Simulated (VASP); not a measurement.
Crystal: ZnCd2SeS2.

```
CELL_PARAMETERS angstrom
4.42287 0.00000 0.00000
-2.21143 3.83032 0.00000
0.00000 0.00000 7.30042
ATOMIC_POSITIONS crystal
Zn 0.00000 0.00000 0.50000
Cd 0.33333 0.66667 0.33164
Cd 0.66667 0.33333 0.66836
Se 0.00000 0.00000 0.00000
S 0.33333 0.66667 0.73805
S 0.66667 0.33333 0.26195
```

The cell was generated, and may not be a known phase.

```yaml
Program: VASP 6.6.1
Task: relaxation of cell and atoms
Functional: PBE
Potentials_or_basis: VASP PAW PBE potentials, release 64 (Zn, Cd, Se, S)
Cutoff: 500 eV
k_mesh: 3 × 3 × 2
Occupations: gaussian, width 0.15 eV
Spin: no spin polarisation
```

At the start: pressure 3.6 GPa; volume 20.61 Å³/atom.

Q: Where does the relaxation end?

A: Over 16 steps the energy falls by 250.8 meV/atom and the volume is 20.44 Å³/atom (-0.8 %); space group P-3m1 (No. 164, to 0.1 Å) before and after.

The path:
| step | energy change (eV) | largest force (eV/Å) | pressure (GPa) | volume (Å³) |
| --- | --- | --- | --- | --- |
| 1 | 0.0000 | 0.7633 | 3.58 | 123.68 |
| 2 | -0.1511 | 0.6144 | -0.91 | 132.09 |
| 3 | -0.1517 | 0.6049 | -1.16 | 132.65 |
| 4 | -0.2268 | 0.5887 | -1.11 | 131.82 |
| 5 | -0.4377 | 0.5488 | -0.91 | 129.24 |
| 6 | -0.7957 | 0.7386 | -0.14 | 123.67 |
| 7 | -1.1435 | 0.1860 | 6.41 | 110.85 |
| 8 | -1.1845 | 0.1461 | 5.99 | 111.37 |
| 9 | -1.2882 | 0.0492 | 4.94 | 112.90 |
| 10 | -1.3969 | 0.3688 | 3.92 | 115.80 |
| 11 | -1.3963 | 0.5081 | 3.91 | 116.48 |
| 12 | -1.4462 | 0.3730 | 2.52 | 118.30 |
| 13 | -1.4872 | 0.1408 | -0.23 | 122.59 |
| 14 | -1.4874 | 0.1525 | -0.08 | 122.31 |
| 15 | -1.4938 | 0.1091 | 0.00 | 122.40 |
| 16 | -1.5046 | 0.0380 | 0.27 | 122.65 |

Final structure:
```
Zn Cd Se S
1.0
     5.21646    0.00000    0.00000
    -2.60823    4.51759    0.00000
     0.00000    0.00000    5.20453
Zn Cd Se S
1 2 1 2
Direct
  0.00000 0.00000 0.50000
  0.33333 0.66667 0.15730
  0.66667 0.33333 0.84270
  0.00000 0.00000 0.00000
  0.33333 0.66667 0.64786
  0.66667 0.33333 0.35214
```

Caveat: the k points lie up to 0.60 Å⁻¹ apart in the final cell; a cell axis changed by over 15 % at a fixed basis, so the end point is rough; the relaxation stopped at a loose force limit of 0.08 eV/Å, so its end isn't a converged minimum.

The PBE cell relaxation behind this (6 atoms in its input) took 6.5 min on one MPI rank of Intel Xeon 8481C. Command: `mpirun -np 1 vasp_std > vasp.out`. The host was shared, so the time is rough.
